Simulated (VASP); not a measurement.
# BP in VASP: notebook, part 3 of 3

VASP 6.6.1.

## 6. Single point, PBEsol (uniaxial strain along a: +4.5 %)

INCAR reads:

```
PREC = Accurate
ENCUT = 520
EDIFF = 1E-6
ISMEAR = 0
SIGMA = 0.02
LREAL = F
LASPH = T
NELM = 60
ALGO = Normal
ISIF = 2
LWAVE = F
LCHARG = F
GGA = PS
NBANDS = 16
```

KPOINTS reads:

```
Automatic mesh
0
Gamma
  8 8 6
```

POSCAR reads:

```
BP
1.0
    2.3618052886      2.3618052886      0.0000000000
   -2.2346746212      2.2346746212      0.0000000000
    0.0000000000      0.0000000000      4.4693492423
B P
2 2
Direct
    0.0000000000      0.0000000000     -0.0012937794
    0.5000000000      0.5000000000      0.4987062206
    0.5000000000      0.0000000000      0.7512937794
    0.0000000000      0.5000000000      0.2512937794
```

Potentials or basis: VASP PAW PBE potentials, release 64 (B, P).

Started as:

```
cat potpaw_PBE.64/B/POTCAR potpaw_PBE.64/P/POTCAR > POTCAR
mpirun -np 1 vasp_std > vasp.out
```

OUTCAR:

```text
PREC = Accurate
   ENCUT = 520
   EDIFF = 1E-6
   ISMEAR = 0
   LREAL = F
   LASPH = T
   NELM = 60
   ISIF = 2
   GGA = PS

 ion  position               nearest neighbor table
   1  0.000  0.000  0.999-   4 1.94   4 1.94   3 2.00   3 2.00
   2  0.500  0.500  0.499-   3 1.94   3 1.94   4 2.00   4 2.00
   3  0.500  0.000  0.751-   2 1.94   2 1.94   1 2.00   1 2.00
   4  0.000  0.500  0.251-   1 1.94   1 1.94   2 2.00   2 2.00

  LATTYP: Found a simple orthorhombic cell.
 ALAT       =     3.1603071568
 B/A-ratio  =     1.0568900126
 C/A-ratio  =     1.4142135623

  Lattice vectors:

 A1 = (   2.2346746212,  -2.2346746212,   0.0000000000)
 A2 = (   2.3618052886,   2.3618052886,   0.0000000000)
 A3 = (   0.0000000000,   0.0000000000,   4.4693492423)

Analysis of symmetry for initial positions (statically):
=====================================================================
 Subroutine PRICEL returns following result:

  LATTYP: Found a body centered orthorhombic cell.
 ALAT       =     3.1603071568
 B/A-ratio  =     1.0568900126
 C/A-ratio  =     1.4142135623

  Lattice vectors:

 A1 = (   2.2982399549,   0.0635653337,  -2.2346746211)
 A2 = (  -2.2982399549,  -0.0635653337,  -2.2346746211)
 A3 = (   0.0635653337,   2.2982399549,   2.2346746211)

   2 primitive cells build up your supercell.

 Routine SETGRP: Setting up the symmetry group for a
 simple orthorhombic supercell.

 Subroutine GETGRP returns: Found  4 space group operations
 (whereof  4 operations were pure point group operations)
 out of a pool of  8 trial point group operations.

The static configuration has the point symmetry C_2v.

Analysis of symmetry for dynamics (positions and initial velocities):
[... 135 lines left out ...]
   NUPDOWN=      -1.0000    fix difference up-down
   EMIN   =  10.00;   EMAX   =-10.00  energy-range for DOS
   EFERMI =   0.00;   METHOD = LEGACY
   ISMEAR =     0;   SIGMA  =   0.02  broadening in eV -4-tet -1-fermi 0-gaus
   EFERMI_NEDOS =   21; number of points for ismear=-14 and -15
   IALGO  =     38    algorithm
   IMIX   =      4    mixing-type and parameters
     AMIX     =   0.40;   BMIX     =  1.00
     AMIX_MAG =   1.60;   BMIX_MAG =  1.00
  volume/ion in A,a.u.               =      11.79        79.59
  Fermi-wavevector in a.u.,A,eV,Ry     =   1.141661  2.157427 17.733704  1.303390
  Thomas-Fermi vector in A             =   2.278361
   LORBIT       =      0    0 simple, 1 ext, 2 COOP (PROOUT), +10 PAW based schemes
   GGA     = PS    functional components
   LHFCALC =     F    Hartree Fock is set to
   AEXX    =    0.0000 exact exchange contribution
   IVDW    =     0    specifies the selected vdW correction
   LEPSILON=     F    determine dielectric tensor
   LRPA    =     F    only Hartree local field effects (RPA)
 non-spin polarized calculation
 Gauss-broadening in eV      SIGMA  =   0.02
  energy-cutoff  :      520.00
  volume of cell :       47.18
 maximum number of plane-waves:      1296
 NGX is ok and might be reduce to    28
   NGX = 13   NGY = 11   NGZ = 17

 number of electron      16.0000000 magnetization

 Free energy of the ion-electron system (eV)
  ---------------------------------------------------
  ext. energy  EPLUGINS =         0.00000000
  ---------------------------------------------------
  free energy    TOTEN  =       -27.23682312 eV

  energy without entropy =      -27.23682312  energy(sigma->0) =      -27.23682312

 E-fermi :   7.5856     XC(G=0): -11.0065

 val. band max:        7.4295866105   @ k =   0.0000   0.0000   0.0000
 cond. band min:       7.9107192523   @ k =   0.0000   0.0000   0.0000
 fundamental gap:      0.4811326417
 Fermi energy:         7.5856481451

 k-point     1 :       0.0000    0.0000    0.0000
  band No.  band energies     occupation
      1      -8.1245      2.00000
      2      -3.1537      2.00000
      3      -1.0740      2.00000
      4       2.5934      2.00000
      5       3.4298      2.00000
      6       7.0893      2.00000
[... 433 lines left out ...]
      3      -0.6979      2.00000
      4      -0.6979      2.00000
      5       3.1014      2.00000
      6       3.1014      2.00000
[... 8 lines left out ...]
     15      19.0620      0.00000
     16      19.0620      0.00000

 [... further k-points ...]
[... 5 lines left out ...]
  --------------------------------------------------------------------------------------
  -------------------------------------------------------------------------------------
  Total       -1.5181503     -1.5181503      0.3607815     -2.9988657      0.0000000      0.0000000
  in kB      -51.5575990    -51.5575990     12.2524284   -101.8438767      0.0000000      0.0000000
  external PRESSURE =     -30.2875899 kB  Pullay stress =       0.0000000 kB

 VOLUME and BASIS-vectors are now :
 -----------------------------------------------------------------------------
  energy-cutoff  :      520.00
  volume of cell :       47.18
      direct lattice vectors                 reciprocal lattice vectors
     2.361805289  2.361805289  0.000000000     0.211702464  0.211702464  0.000000000
    -2.234674621  2.234674621  0.000000000    -0.223746220  0.223746220  0.000000000
     0.000000000  0.000000000  4.469349242     0.000000000  0.000000000  0.223746220

 POSITION                                       TOTAL-FORCE (eV/Angst)
 -----------------------------------------------------------------------------------
      0.00000      0.00000      4.46357         0.000000      0.000000     -0.188071
      0.06357      2.29824      2.22889         0.000000     -0.000000     -0.188071
      1.18090      1.18090      3.35779         0.000000     -0.000000      0.188071
     -1.11734      1.11734      1.12312        -0.000000      0.000000      0.188071
 -----------------------------------------------------------------------------------
    total drift:                                0.000000     -0.000000      0.000027

  FREE ENERGIE OF THE ION-ELECTRON SYSTEM (eV)
  ---------------------------------------------------
  free  energy   TOTEN  =       -27.2368231218 eV

  energy  without entropy=      -27.2368231218  energy(sigma->0) =      -27.23682312
```

stdout:

```text
POSCAR found type information on POSCAR B P
 POSCAR found :  2 types and       4 ions
 scaLAPACK will be used
 -----------------------------------------------------------------------------
|                                                                             |
|                                                                             |
|     You enforced a specific xc type in the INCAR file but a different       |
|     I HOPE YOU KNOW WHAT YOU ARE DOING!                                     |
|                                                                             |
 -----------------------------------------------------------------------------

 LDA part: xc-table for (Slater+PW92), standard interpolation
 POSCAR, INCAR and KPOINTS ok, starting setup
 FFT: planning ... GRIDC
 FFT: planning ... GRID_SOFT
 FFT: planning ... GRID
 WAVECAR not read
 entering main loop
```

Wall time 33 s (1 thread of AMD EPYC 9R45 (Zen 5), shared host); peak memory 0.17 GiB.

Results:

- Free energy: -27.2368 eV
- Pressure: -3.0 GPa
- Largest force: 0.188 eV/Å
- Band gap on the k mesh: 0.48 eV

Forces in eV/Å, atoms in the order of the input:
```
B    0.000  0.000 -0.188
B    0.000  0.000 -0.188
P    0.000  0.000  0.188
P    0.000  0.000  0.188
```

Levels at points of the mesh, in eV from the valence-band top:
```
           k point  band 4  band 5  band 6  band 7  band 8  band 9  band 10  band 11  band 12  band 13
(0.00, 0.00, 0.00)   -4.84   -4.00   -0.34   -0.08    0.00    0.48     1.60     2.78     2.98     3.77
(0.50, 0.00, 0.00)   -6.40   -5.35   -5.35   -2.02   -2.02    3.72     3.72     6.48     6.48     7.76
(0.00, 0.50, 0.00)   -6.59   -5.13   -5.13   -2.46   -2.46    3.07     3.07     5.91     5.91     7.10
(0.50, 0.50, 0.00)   -8.77   -4.17   -4.17   -4.11   -4.11    1.22     1.22     1.52     1.52    11.35
(0.00, 0.00, 0.50)   -3.68   -3.37   -3.37   -2.63   -2.63    1.38     1.38     4.76     4.76     7.46
(0.50, 0.00, 0.50)   -9.17   -1.84   -1.84   -1.54   -1.54    3.93     3.93     4.52     4.52     4.78
(0.00, 0.50, 0.50)   -9.16   -2.24   -2.24   -1.91   -1.91    2.99     2.99     4.00     4.00     4.93
(0.50, 0.50, 0.50)   -8.20   -5.81   -5.81   -5.64   -5.64    5.38     5.38     6.78     6.78     7.33
```

Caveat: the cell differs from its parent crystal (uniaxial strain along a: +4.5 %); the PAW data sets were made with another functional, which shifts forces and pressure a little.

## 7. Summary

| task | cell | k mesh | cutoff (eV) | gap on the mesh (eV) | pressure (GPa) | largest force (eV/Å) |
| --- | --- | --- | --- | --- | --- | --- |
| relaxation of cell and atoms | relaxed from a = 3.205 Å, angles 60.0°, 2 atoms | 10 × 10 × 10 | 600 | 1.12 | 0.0 | - |
| single point | a = 3.292, b = 3.172, c = 4.486 Å, 4 atoms | 8 × 8 × 6 | 520 | 0.74 | -2.1 | 0.17 |
| single point | a = 3.292, b = 3.195, c = 4.488 Å, 4 atoms | 8 × 8 × 6 | 520 | 0.75 | -3.4 | - |
| single point | a = 3.340, b = 3.160, c = 4.469 Å, 4 atoms | 8 × 8 × 6 | 520 | 0.48 | -3.0 | 0.19 |

Alike in all rows: level PBEsol; potentials or basis VASP PAW PBE potentials, release 64 (B, P); no spin polarisation; smearing gaussian 0.02 eV.

Caveats: the PAW data sets were made with another functional, which shifts forces and pressure a little.

Absolute energies hang on the potentials; compare differences alone.
